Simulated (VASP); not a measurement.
# Zn2O (antifluorite type) (Fm-3m) in VASP: single point with PBE

Aim: the single point of Zn2O (antifluorite type) with PBE.

Program: VASP 6.6.1. These are calculated values, not measurements. Logs are shortened: lines on timing, memory, paths and dates and some standing lists are left out, and cuts for length are marked.

### Step 1. The cell of the first run

It takes space group Fm-3m (No. 225, cubic). Conventional cell: a = 5.495 Å, b = 5.495 Å, c = 5.495 Å, α = 90.00°, β = 90.00°, γ = 90.00°. Zn (site symmetry -43m) has 4 O at 2.38 Å and 6 Zn at 2.75 Å within 3.1 Å. O (site symmetry m-3m) has 8 Zn at 2.38 Å within 3.1 Å.

### Step 2. Single point, PBE

The input, INCAR:

```
SYSTEM = Zn2O
ALGO = Normal ; EDIFF = 1E-6
ENCUT = 520 ; GGA = PE
ISIF = 2 ; ISMEAR = -1
LASPH = .True. ; LCHARG = .False.
LREAL = .False. ; LWAVE = .False.
NBANDS = 22 ; NELM = 60
PREC = Accurate ; SIGMA = 0.06122561905347299
```

The input, KPOINTS:

```
k-points
0
Gamma
  34 34 34
  0 0 0
```

The input, POSCAR:

```
Zn2O
1.0
    0.0000000000      2.7475828351      2.7475828351
    2.7475828351      0.0000000000      2.7475828351
    2.7475828351      2.7475828351      0.0000000000
Zn O
2 1
Direct
    0.2500000000      0.2500000000      0.2500000000
    0.7500000000      0.7500000000      0.7500000000
    0.0000000000      0.0000000000      0.0000000000
```

Potentials or basis: VASP PAW PBE potentials, release 64 (Zn, O).

Run with:

```console
> cat potpaw_PBE.64/Zn/POTCAR potpaw_PBE.64/O/POTCAR > POTCAR
> mpirun -np 1 vasp_std > vasp.out
```

OUTCAR:

```text
SYSTEM = Zn2O
   EDIFF = 1E-6
   ENCUT = 520
   GGA = PE
   ISIF = 2
   ISMEAR = -1
   LASPH = .True.
   LREAL = .False.
   NELM = 60
   PREC = Accurate

 ion  position               nearest neighbor table
   1  0.250  0.250  0.250-   3 2.38   3 2.38   3 2.38   3 2.38   2 2.75   2 2.75   2 2.75   2 2.75
                             2 2.75   2 2.75
   2  0.750  0.750  0.750-   3 2.38   3 2.38   3 2.38   3 2.38   1 2.75   1 2.75   1 2.75   1 2.75
                             1 2.75   1 2.75
   3  0.000  0.000  0.000-   2 2.38   2 2.38   2 2.38   1 2.38   2 2.38   1 2.38   1 2.38   1 2.38

  LATTYP: Found a face centered cubic cell.
 ALAT       =     5.4951656702

  Lattice vectors:

 A1 = (   0.0000000000,   2.7475828351,   2.7475828351)
 A2 = (   2.7475828351,   0.0000000000,   2.7475828351)
 A3 = (   2.7475828351,   2.7475828351,   0.0000000000)

Analysis of symmetry for initial positions (statically):
=====================================================================
 Subroutine PRICEL returns:
 Original cell was already a primitive cell.

 Routine SETGRP: Setting up the symmetry group for a
 face centered cubic supercell.

 Subroutine GETGRP returns: Found 48 space group operations
 (whereof 48 operations were pure point group operations)
 out of a pool of 48 trial point group operations.

The static configuration has the point symmetry O_h .

Analysis of symmetry for dynamics (positions and initial velocities):
=====================================================================
 Subroutine PRICEL returns:
 Original cell was already a primitive cell.

 Routine SETGRP: Setting up the symmetry group for a
 face centered cubic supercell.

 Subroutine GETGRP returns: Found 48 space group operations
 (whereof 48 operations were pure point group operations)
 out of a pool of 48 trial point group operations.

The dynamic configuration has the point symmetry O_h .

 Subroutine INISYM returns: Found 48 space group operations
 (whereof 48 operations are pure point group operations),
 and found     1 'primitive' translations

----------------------------------------------------------------------------------------

                                     Primitive cell

  volume of cell :      41.4842

  direct lattice vectors                    reciprocal lattice vectors
     0.000000000  2.747582835  2.747582835    -0.181978135  0.181978135  0.181978135
     2.747582835  0.000000000  2.747582835     0.181978135 -0.181978135  0.181978135
     2.747582835  2.747582835  0.000000000     0.181978135  0.181978135 -0.181978135

  length of vectors
     3.885668909  3.885668909  3.885668909     0.315195376  0.315195376  0.315195376

  position of ions in fractional coordinates (direct lattice)
     0.250000000  0.250000000  0.250000000
     0.750000000  0.750000000  0.750000000
     0.000000000  0.000000000  0.000000000

  ion indices of the primitive-cell ions
   primitive index   ion index
                 1           1
                 2           2
                 3           3

----------------------------------------------------------------------------------------

 KPOINTS: k-points

Automatic generation of k-mesh.
 Grid dimensions read from file:
 generate k-points for:   34   34   34

 Generating k-lattice:

  Cartesian coordinates                     Fractional coordinates (reciprocal lattice)
    -0.005352298  0.005352298  0.005352298     0.029411765  0.000000000  0.000000000
     0.005352298 -0.005352298  0.005352298     0.000000000  0.029411765  0.000000000
     0.005352298  0.005352298 -0.005352298     0.000000000  0.000000000  0.029411765

  Length of vectors
     0.009270452  0.009270452  0.009270452

  Shift w.r.t. Gamma in fractional coordinates (k-lattice)
     0.000000000  0.000000000  0.000000000

 Subroutine IBZKPT returns following result:
 ===========================================

 Found   1059 irreducible k-points:

 Following reciprocal coordinates:
            Coordinates               Weight
  0.000000  0.000000  0.000000      1.000000
  0.029412  0.000000  0.000000      8.000000
  0.058824  0.000000  0.000000      8.000000
  0.088235  0.000000  0.000000      8.000000
  0.117647  0.000000  0.000000      8.000000
  0.147059  0.000000  0.000000      8.000000
[... 16 lines left out ...]
  0.147059  0.029412  0.000000     24.000000
  0.176471  0.029412  0.000000     24.000000
 [... further k-points ...]
   k-points           NKPTS =   1059   k-points in BZ     NKDIM =   1059   number of bands    NBANDS=     22
   number of dos      NEDOS =    301   number of ions     NIONS =      3
   total plane-waves  NPLWV =  27000
   dimension x,y,z NGX =    30 NGY =   30 NGZ =   30
   dimension x,y,z NGXF=    60 NGYF=   60 NGZF=   60
   ions per type =               2   1
   NGX,Y,Z   is equivalent  to a cutoff of  12.84, 12.84, 12.84 a.u.
   NGXF,Y,Z  is equivalent  to a cutoff of  25.67, 25.67, 25.67 a.u.
 SYSTEM =  Zn2O
   PREC   = accura    normal or accurate (medium, high low for compatibility)
   ISTART =      0    job   : 0-new  1-cont  2-samecut
   ICHARG =      2    charge: 1-file 2-atom 10-const
   ISPIN  =      1    spin polarized calculation?
   LNONCOLLINEAR =      F non collinear calculations
   LSORBIT =      F    spin-orbit coupling
   LASPH  =      T    aspherical Exc in radial PAW
   ENCUT  =  520.0 eV  38.22 Ry    6.18 a.u.   7.22  7.22  7.22*2*pi/ulx,y,z
   NELM   =     60;   NELMIN=  2; NELMDL= -5     # of ELM steps
   EDIFF  = 0.1E-05   stopping-criterion for ELM
   LREAL  =      F    real-space projection
   EDIFFG = 0.1E-04   stopping-criterion for IOM
   NSW    =      0    number of steps for IOM
   IBRION =     -1    ionic relax: 0-MD 1-quasi-New 2-CG
   NFREE  =      0    steps in history (QN), initial steepest desc. (CG)
   ISIF   =      2    stress and relaxation
   ISYM   =      2    0-nonsym 1-usesym 2-fastsym
   POTIM  = 0.5000    time-step for ionic-motion
   TEBEG  =    0.0;   TEEND  =   0.0 temperature during run
   PSTRESS=    0.0 pullay stress
   NELECT =      30.0000    total number of electrons
   NUPDOWN=      -1.0000    fix difference up-down
   EMIN   =  10.00;   EMAX   =-10.00  energy-range for DOS
   EFERMI =   0.00;   METHOD = LEGACY
   ISMEAR =    -1;   SIGMA  =   0.06  broadening in eV -4-tet -1-fermi 0-gaus
   EFERMI_NEDOS =   21; number of points for ismear=-14 and -15
   IALGO  =     38    algorithm
   IMIX   =      4    mixing-type and parameters
     AMIX     =   0.40;   BMIX     =  1.00
     AMIX_MAG =   1.60;   BMIX_MAG =  1.00
  volume/ion in A,a.u.               =      13.83        93.32
  Fermi-wavevector in a.u.,A,eV,Ry     =   1.469449  2.776856 29.378785  2.159280
  Thomas-Fermi vector in A             =   2.584825
   LORBIT       =      0    0 simple, 1 ext, 2 COOP (PROOUT), +10 PAW based schemes
   GGA     = PE    functional components
   LHFCALC =     F    Hartree Fock is set to
   AEXX    =    0.0000 exact exchange contribution
   IVDW    =     0    specifies the selected vdW correction
   LEPSILON=     F    determine dielectric tensor
   LRPA    =     F    only Hartree local field effects (RPA)
 non-spin polarized calculation
  energy-cutoff  :      520.00
  volume of cell :       41.48
 maximum number of plane-waves:      1139
 NGX is ok and might be reduce to    30

 number of electron      29.9999992 magnetization

 Free energy of the ion-electron system (eV)
  ---------------------------------------------------
  ext. energy  EPLUGINS =         0.00000000
  ---------------------------------------------------
  free energy    TOTEN  =        -7.81070679 eV

  energy without entropy =       -7.80513084  energy(sigma->0) =       -7.80791882

 E-fermi :   3.7611     XC(G=0): -11.0583

 val. band max:        3.7169046903   @ k =  -0.3235   0.4706   0.2059
 cond. band min:       3.7815202578   @ k =  -0.2941   0.4412   0.1765
 fundamental gap:      0.0646155675
 Fermi energy:         3.7610592703

 k-point     1 :       0.0000    0.0000    0.0000
  band No.  band energies     occupation
      1     -16.2118      2.00000
      2      -5.2467      2.00000
      3      -5.2467      2.00000
      4      -5.2467      2.00000
      5      -5.0489      2.00000
      6      -5.0489      2.00000
[... 14 lines left out ...]
     21      13.0175      0.00000
     22      13.0175      0.00000

 k-point     2 :       0.0294    0.0000    0.0000
  band No.  band energies     occupation
      1     -16.2094      2.00000
      2      -5.2489      2.00000
      3      -5.2447      2.00000
      4      -5.2447      2.00000
      5      -5.0466      2.00000
      6      -5.0466      2.00000
[... 14 lines left out ...]
     21      12.9612      0.00000
     22      12.9677      0.00000

 k-point     3 :       0.0588    0.0000    0.0000
  band No.  band energies     occupation
      1     -16.2031      2.00000
      2      -5.2550      2.00000
      3      -5.2389      2.00000
      4      -5.2389      2.00000
      5      -5.0394      2.00000
      6      -5.0394      2.00000
[... 14 lines left out ...]
     21      12.8104      0.00000
     22      12.8474      0.00000

 k-point     4 :       0.0882    0.0000    0.0000
  band No.  band energies     occupation
      1     -16.1929      2.00000
      2      -5.2636      2.00000
      3      -5.2293      2.00000
      4      -5.2293      2.00000
      5      -5.0276      2.00000
      6      -5.0276      2.00000
[... 14 lines left out ...]
     21      12.6027      0.00000
     22      12.7249      0.00000

 k-point     5 :       0.1176    0.0000    0.0000
  band No.  band energies     occupation
      1     -16.1790      2.00000
      2      -5.2728      2.00000
      3      -5.2161      2.00000
      4      -5.2161      2.00000
      5      -5.0111      2.00000
      6      -5.0111      2.00000
[... 417 lines left out ...]
 k-point    22 :       0.1176    0.0294    0.0000
  band No.  band energies     occupation
      1     -16.1822      2.00000
      2      -5.2805      2.00000
      3      -5.2179      2.00000
      4      -5.2107      2.00000
      5      -5.0236      2.00000
      6      -5.0070      2.00000
[... 14 lines left out ...]
     21      12.7643      0.00000
     22      12.9017      0.00000

 k-point    23 :       0.1471    0.0294    0.0000
  band No.  band energies     occupation
      1     -16.1661      2.00000
      2      -5.2886      2.00000
      3      -5.2036      2.00000
      4      -5.1936      2.00000
      5      -5.0059      2.00000
      6      -4.9862      2.00000
[... 14 lines left out ...]
     21      12.5659      0.00000
     22      12.9304      0.00000

 k-point    24 :       0.1765    0.0294    0.0000
  band No.  band energies     occupation
      1     -16.1471      2.00000
      2      -5.2931      2.00000
      3      -5.1855      2.00000
      4      -5.1735      2.00000
      5      -4.9834      2.00000
      6      -4.9613      2.00000
[... 14 lines left out ...]
     21      12.3660      0.00000
     22      13.1316      0.00000

 [... further k-points ...]

------------------------ aborting loop because EDIFF is reached ----------------------------------------

  FORCE on cell =-STRESS in cart. coord.  units (eV):
  Direction    XX          YY          ZZ          XY          YZ          ZX
  --------------------------------------------------------------------------------------
  -------------------------------------------------------------------------------------
  Total       -0.3976099     -0.3976099     -0.3976099      0.0000000     -0.0000000     -0.0000000
  in kB      -15.3562566    -15.3562566    -15.3562566      0.0000000     -0.0000000     -0.0000000
  external PRESSURE =     -15.3562566 kB  Pullay stress =       0.0000000 kB

 VOLUME and BASIS-vectors are now :
 -----------------------------------------------------------------------------
  energy-cutoff  :      520.00
  volume of cell :       41.48
      direct lattice vectors                 reciprocal lattice vectors
     0.000000000  2.747582835  2.747582835    -0.181978135  0.181978135  0.181978135
     2.747582835  0.000000000  2.747582835     0.181978135 -0.181978135  0.181978135
     2.747582835  2.747582835  0.000000000     0.181978135  0.181978135 -0.181978135

 POSITION                                       TOTAL-FORCE (eV/Angst)
 -----------------------------------------------------------------------------------
      1.37379      1.37379      1.37379        -0.000000     -0.000000     -0.000000
      4.12137      4.12137      4.12137         0.000000      0.000000      0.000000
      0.00000      0.00000      0.00000        -0.000000     -0.000000     -0.000000
 -----------------------------------------------------------------------------------
    total drift:                               -0.000000     -0.000000      0.000000

  FREE ENERGIE OF THE ION-ELECTRON SYSTEM (eV)
  ---------------------------------------------------
  free  energy   TOTEN  =        -7.8107067916 eV

  energy  without entropy=       -7.8051308413  energy(sigma->0) =       -7.80791882
```

Run time: 7.3 min. Hardware: 1 thread of Intel Xeon 6975P-C (Granite Rapids), shared host; peak memory 0.84 GiB.

Results:

| Item | Value |
| --- | --- |
| Free energy | -7.8107 eV |
| Pressure | -1.5 GPa |
| Band gap on the k mesh | zero (bands 15 and 16 overlap by 0.31 eV) |

Caveat: semilocal functionals underestimate gaps, and a narrow one can read as zero.

The gap in the log of VASP goes by the Fermi energy; the results here count the filled bands.